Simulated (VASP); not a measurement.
# SnSe2 in VASP: single point with PBE+D3(BJ)

Aim: the single point of SnSe2 with PBE+D3(BJ).

Program: VASP 6.6.1. These are calculated values, not measurements. Logs are shortened: lines on timing, memory, paths and dates and some standing lists are left out, and cuts for length are marked.

## 1. The cell of the first run

The cell holds a slab with vacuum, 12 atoms: a = 7.678 Å, b = 7.678 Å, c = 21.794 Å, α = 90.00°, β = 90.00°, γ = 120.00°.

## 2. Single point, PBE+D3(BJ)

The input, INCAR:

```
SYSTEM = SnSe2
  PREC = Accurate
  ENCUT = 400
  EDIFF = 1E-6
  ISMEAR = 0
  SIGMA = 0.05
  LREAL = .False.
  LASPH = .True.
  NELM = 120
  ALGO = Normal
  ISIF = 2
  LWAVE = .False.
  LCHARG = .False.
  LDIPOL = .True.
  IDIPOL = 3
  DIPOL = 0.5 0.5 0.440
  GGA = PE
  IVDW = 12
  NBANDS = 64
  GGA_COMPAT = .False.
  NELMDL = -8
```

The input, KPOINTS:

```
regular mesh
0
Gamma
  3 3 1
  0 0 0
```

The input, POSCAR:

```
SnSe2
1.0
    7.6780971925      0.0000000000      0.0000000000
   -3.8390485963      6.6494272215      0.0000000000
    0.0000000000      0.0000000000     21.7942039983
Se Sn
8 4
Direct
    0.3333333333      0.1666666667      0.3670700706
    0.3333333333      0.6666666667      0.3670700706
    0.8333333333      0.1666666667      0.3670700706
    0.8333333333      0.6666666667      0.3670700706
    0.1666890874      0.3339854455      0.5136599407
    0.1664285738      0.8335364782      0.5132552913
    0.6661451837      0.3332170076      0.5135997006
    0.6682687454      0.8328972808      0.5130314910
   -0.0003960272      0.0008923876      0.4396885973
   -0.0005829747      0.4992395201      0.4402409184
    0.5005392813     -0.0001001054      0.4403344038
    0.5000679438      0.4997379757      0.4407590313
```

Potentials or basis: VASP PAW PBE potentials, release 64 (Se, Sn_d).

Command:

```console
cat potpaw_PBE.64/Se/POTCAR potpaw_PBE.64/Sn_d/POTCAR > POTCAR
mpirun -np 1 vasp_std > vasp.out
```

OUTCAR:

```text
SYSTEM = SnSe2
   PREC = Accurate
   ENCUT = 400
   EDIFF = 1E-6
   ISMEAR = 0
   LREAL = .False.
   LASPH = .True.
   NELM = 120
   ISIF = 2
   GGA = PE
   IVDW = 12
   NELMDL = -8
 IVDW          = 12

 ion  position               nearest neighbor table
   1  0.333  0.167  0.367-   9 2.73  11 2.74  12 2.74
   2  0.333  0.667  0.367-  11 2.73  10 2.73  12 2.74
   3  0.833  0.167  0.367-   9 2.72  10 2.73  11 2.73
   4  0.833  0.667  0.367-   9 2.73  10 2.73  12 2.74
   5  0.167  0.334  0.514-  12 2.73  10 2.73   9 2.74
   6  0.166  0.834  0.513-  11 2.73  10 2.73   9 2.74
   7  0.666  0.333  0.514-  12 2.72  11 2.73  10 2.73
   8  0.668  0.833  0.513-  12 2.72   9 2.72  11 2.73
   9  1.000  0.001  0.440-   3 2.72   8 2.72   1 2.73   4 2.73   5 2.74   6 2.74
  10  0.999  0.499  0.440-   3 2.73   5 2.73   4 2.73   7 2.73   2 2.73   6 2.73
  11  0.501  1.000  0.440-   3 2.73   2 2.73   6 2.73   7 2.73   8 2.73   1 2.74
  12  0.500  0.500  0.441-   8 2.72   7 2.72   5 2.73   1 2.74   4 2.74   2 2.74

  LATTYP: Found a hexagonal cell.
 ALAT       =     7.6780971925
 C/A-ratio  =     2.8384902472

  Lattice vectors:

 A1 = (   7.6780971925,   0.0000000000,   0.0000000000)
 A2 = (  -3.8390485963,   6.6494272215,   0.0000000000)
 A3 = (   0.0000000000,   0.0000000000,  21.7942039983)

Analysis of symmetry for initial positions (statically):
=====================================================================
 Subroutine PRICEL returns:
 Original cell was already a primitive cell.

 Routine SETGRP: Setting up the symmetry group for a
 hexagonal supercell.

 Subroutine GETGRP returns: Found  1 space group operations
 (whereof  1 operations were pure point group operations)
 out of a pool of 24 trial point group operations.

The static configuration has the point symmetry C_1 .

Analysis of symmetry for dynamics (positions and initial velocities):
=====================================================================
 Subroutine PRICEL returns:
 Original cell was already a primitive cell.

 Routine SETGRP: Setting up the symmetry group for a
 hexagonal supercell.

 Subroutine GETGRP returns: Found  1 space group operations
 (whereof  1 operations were pure point group operations)
 out of a pool of 24 trial point group operations.

The dynamic configuration has the point symmetry C_1 .

 Subroutine INISYM returns: Found  1 space group operations
 (whereof  1 operations are pure point group operations),
 and found     1 'primitive' translations

----------------------------------------------------------------------------------------

                                     Primitive cell

  volume of cell :    1112.7020

  direct lattice vectors                    reciprocal lattice vectors
     7.678097193  0.000000000  0.000000000     0.130240602  0.075194447  0.000000000
    -3.839048596  6.649427221  0.000000000     0.000000000  0.150388893  0.000000000
     0.000000000  0.000000000 21.794203998     0.000000000  0.000000000  0.045883759

  length of vectors
     7.678097193  7.678097193 21.794203998     0.150388893  0.150388893  0.045883759

  position of ions in fractional coordinates (direct lattice)
     0.333333333  0.166666667  0.367070071
     0.333333333  0.666666667  0.367070071
     0.833333333  0.166666667  0.367070071
     0.833333333  0.666666667  0.367070071
     0.166689087  0.333985445  0.513659941
     0.166428574  0.833536478  0.513255291
     0.666145184  0.333217008  0.513599701
     0.668268745  0.832897281  0.513031491
     0.999603973  0.000892388  0.439688597
     0.999417025  0.499239520  0.440240918
     0.500539281  0.999899895  0.440334404
     0.500067944  0.499737976  0.440759031

  ion indices of the primitive-cell ions
   primitive index   ion index
                 1           1
                 2           2
                 3           3
                 4           4
                 5           5
                 6           6
                 7           7
                 8           8
                 9           9
                10          10
                11          11
                12          12

----------------------------------------------------------------------------------------

 KPOINTS: regular mesh

Automatic generation of k-mesh.
 Grid dimensions read from file:
 generate k-points for:    3    3    1

 Generating k-lattice:

  Cartesian coordinates                     Fractional coordinates (reciprocal lattice)
     0.043413534  0.025064816  0.000000000     0.333333333  0.000000000  0.000000000
     0.000000000  0.050129631  0.000000000     0.000000000  0.333333333  0.000000000
     0.000000000  0.000000000  0.045883759     0.000000000  0.000000000  1.000000000

  Length of vectors
     0.050129631  0.050129631  0.045883759

  Shift w.r.t. Gamma in fractional coordinates (k-lattice)
     0.000000000  0.000000000  0.000000000

 Subroutine IBZKPT returns following result:
 ===========================================

 Found      5 irreducible k-points:

 Following reciprocal coordinates:
            Coordinates               Weight
  0.000000  0.000000  0.000000      1.000000
  0.333333  0.000000  0.000000      2.000000
  0.000000  0.333333  0.000000      2.000000
 -0.333333  0.333333  0.000000      2.000000
  0.333333  0.333333  0.000000      2.000000
   k-points           NKPTS =      5   k-points in BZ     NKDIM =      5   number of bands    NBANDS=     64
   number of dos      NEDOS =    301   number of ions     NIONS =     12
   total plane-waves  NPLWV = 360000
   dimension x,y,z NGX =    50 NGY =   50 NGZ =  144
   dimension x,y,z NGXF=   100 NGYF=  100 NGZF=  288
   ions per type =               8   4
   NGX,Y,Z   is equivalent  to a cutoff of  10.83, 10.83, 10.98 a.u.
   NGXF,Y,Z  is equivalent  to a cutoff of  21.65, 21.65, 21.97 a.u.
 SYSTEM =  SnSe2
   PREC   = accura    normal or accurate (medium, high low for compatibility)
   ISTART =      0    job   : 0-new  1-cont  2-samecut
   ICHARG =      2    charge: 1-file 2-atom 10-const
   ISPIN  =      1    spin polarized calculation?
   LNONCOLLINEAR =      F non collinear calculations
   LSORBIT =      F    spin-orbit coupling
   LASPH  =      T    aspherical Exc in radial PAW
   ENCUT  =  400.0 eV  29.40 Ry    5.42 a.u.  12.52 12.52 35.54*2*pi/ulx,y,z
   NELM   =    120;   NELMIN=  2; NELMDL= -8     # of ELM steps
   EDIFF  = 0.1E-05   stopping-criterion for ELM
   LREAL  =      F    real-space projection
   EDIFFG = 0.1E-04   stopping-criterion for IOM
   NSW    =      0    number of steps for IOM
   IBRION =     -1    ionic relax: 0-MD 1-quasi-New 2-CG
   NFREE  =      0    steps in history (QN), initial steepest desc. (CG)
   ISIF   =      2    stress and relaxation
   ISYM   =      2    0-nonsym 1-usesym 2-fastsym
   POTIM  = 0.5000    time-step for ionic-motion
   TEBEG  =    0.0;   TEEND  =   0.0 temperature during run
   PSTRESS=    0.0 pullay stress
   NELECT =     104.0000    total number of electrons
   NUPDOWN=      -1.0000    fix difference up-down
   EMIN   =  10.00;   EMAX   =-10.00  energy-range for DOS
   EFERMI =   0.00;   METHOD = LEGACY
   ISMEAR =     0;   SIGMA  =   0.05  broadening in eV -4-tet -1-fermi 0-gaus
   EFERMI_NEDOS =   21; number of points for ismear=-14 and -15
   IALGO  =     38    algorithm
   IMIX   =      4    mixing-type and parameters
     AMIX     =   0.40;   BMIX     =  1.00
     AMIX_MAG =   1.60;   BMIX_MAG =  1.00
  volume/ion in A,a.u.               =      92.73       625.74
  Fermi-wavevector in a.u.,A,eV,Ry     =   0.742950  1.403972  7.510074  0.551975
  Thomas-Fermi vector in A             =   1.837950
   LORBIT       =      0    0 simple, 1 ext, 2 COOP (PROOUT), +10 PAW based schemes
   GGA     = PE    functional components
   LHFCALC =     F    Hartree Fock is set to
   AEXX    =    0.0000 exact exchange contribution
   IVDW    =    12    specifies the selected vdW correction
   LEPSILON=     F    determine dielectric tensor
   LRPA    =     F    only Hartree local field effects (RPA)
 non-spin polarized calculation
 Gauss-broadening in eV      SIGMA  =   0.05
  energy-cutoff  :      400.00
  volume of cell :     1112.70
 maximum number of plane-waves:     20291
 NGX is ok and might be reduce to    50

 dipolmoment           0.000000      0.000000      0.000002 electrons x Angstroem

 number of electron     104.0000042 magnetization

 dipolmoment           0.000000      0.000000     -0.000703 electrons x Angstroem

 Free energy of the ion-electron system (eV)
  ---------------------------------------------------
  ext. energy  EPLUGINS =         0.00000000
  ---------------------------------------------------
  free energy    TOTEN  =       -47.38519573 eV

  energy without entropy =      -47.38519573  energy(sigma->0) =      -47.38519573

 E-fermi :  -2.9099     XC(G=0):  -3.1449

 val. band max:       -3.2091807091   @ k =   0.3333   0.0000   0.0000
 cond. band min:      -2.4270611569   @ k =   0.0000   0.0000   0.0000
 fundamental gap:      0.7821195521
 Fermi energy:        -2.9098551270

 k-point     1 :       0.0000    0.0000    0.0000
  band No.  band energies     occupation
      1     -24.3971      2.00000
      2     -24.3958      2.00000
      3     -24.3940      2.00000
      4     -24.3497      2.00000
      5     -24.3496      2.00000
      6     -24.3281      2.00000
[... 56 lines left out ...]
     63       2.1880      0.00000
     64       2.1885      0.00000

 k-point     2 :       0.3333    0.0000    0.0000
  band No.  band energies     occupation
      1     -24.3841      2.00000
      2     -24.3829      2.00000
      3     -24.3812      2.00000
      4     -24.3595      2.00000
      5     -24.3408      2.00000
      6     -24.3383      2.00000
[... 257 lines left out ...]
     63       2.0473      0.00000
     64       2.0516      0.00000

------------------------ aborting loop because EDIFF is reached ----------------------------------------

 vacuum level on the upper side and lower side of the slab       (xc-potential included)        -0.135        -0.133

 Edisp (eV)   -3.01141

 E8    (eV) :    -1.4050

  FORCE on cell =-STRESS in cart. coord.  units (eV):
  Direction    XX          YY          ZZ          XY          YZ          ZX
  --------------------------------------------------------------------------------------
  -------------------------------------------------------------------------------------
  Total      -0.63984    -0.64254     0.11386     0.00139    -0.01039    -0.02584
  in kB      -0.92130    -0.92519     0.16394     0.00200    -0.01496    -0.03720
  external pressure =       -0.56 kB  Pullay stress =        0.00 kB

 VOLUME and BASIS-vectors are now :
 -----------------------------------------------------------------------------
  energy-cutoff  :      400.00
  volume of cell :     1112.70
      direct lattice vectors                 reciprocal lattice vectors
     7.678097193  0.000000000  0.000000000     0.130240602  0.075194447  0.000000000
    -3.839048596  6.649427221  0.000000000     0.000000000  0.150388893  0.000000000
     0.000000000  0.000000000 21.794203998     0.000000000  0.000000000  0.045883759

 POSITION                                       TOTAL-FORCE (eV/Angst)
 -----------------------------------------------------------------------------------
      1.91952      1.10824      8.00000         0.017081      0.028547     -0.003329
     -0.00000      4.43295      8.00000         0.018150     -0.013748      0.017886
      5.75857      1.10824      8.00000        -0.029109      0.015945     -0.058375
      3.83905      4.43295      8.00000        -0.010986     -0.032808     -0.015033
     -0.00233      2.22081     11.19481        -0.014662     -0.030396     -0.008325
     -1.92213      5.54254     11.18599         0.002313      0.004922     -0.002657
      3.83549      2.21570     11.19350         0.037108     -0.024608      0.018472
      1.93350      5.53829     11.18111        -0.045017      0.041734      0.089898
      7.67163      0.00593      9.58266         0.118379     -0.039563      0.056359
      5.75702      3.31966      9.59470         0.011755      0.100814      0.013624
      0.00452      6.64876      9.59674        -0.080355     -0.045154      0.003082
      1.92105      3.32297      9.60599        -0.024656     -0.005685     -0.111600
 -----------------------------------------------------------------------------------
    total drift:                                0.001062     -0.000593     -0.002325

  FREE ENERGIE OF THE ION-ELECTRON SYSTEM (eV)
  ---------------------------------------------------
  free  energy   TOTEN  =       -50.3966090695 eV

  energy  without entropy=      -50.3966090695  energy(sigma->0) =      -50.39660907

 vacuum level on the upper side and lower side of the slab         2.669         2.671
```

Run time: 16 min. Hardware: 1 thread of Oxide Virtual Turin-like, shared host; peak memory 0.72 GiB.

Results:

* Free energy: -50.3966 eV
* Largest force: 0.137 eV/Å
* Band gap on the k mesh: 0.78 eV
* Dispersion energy per atom: -0.251 eV

Forces in eV/Å, atoms in the order of the input:
```
Se   0.017  0.029 -0.003
Se   0.018 -0.014  0.018
Se  -0.029  0.016 -0.058
Se  -0.011 -0.033 -0.015
Se  -0.015 -0.030 -0.008
Se   0.002  0.005 -0.003
Se   0.037 -0.025  0.018
Se  -0.045  0.042  0.090
Sn   0.118 -0.040  0.056
Sn   0.012  0.101  0.014
Sn  -0.080 -0.045  0.003
Sn  -0.025 -0.006 -0.112
```

Levels at points of the mesh, in eV from the valence-band top:
```tsv
k point	band 48	band 49	band 50	band 51	band 52	band 53	band 54	band 55	band 56	band 57
(0.00, 0.00, 0.00)	-0.33	-0.32	-0.32	-0.07	-0.07	0.78	0.79	0.80	1.58	3.10
```

Caveat: semilocal functionals underestimate gaps, and a narrow one can read as zero; spin-orbit coupling is left out, which moves the levels of the heavy elements.
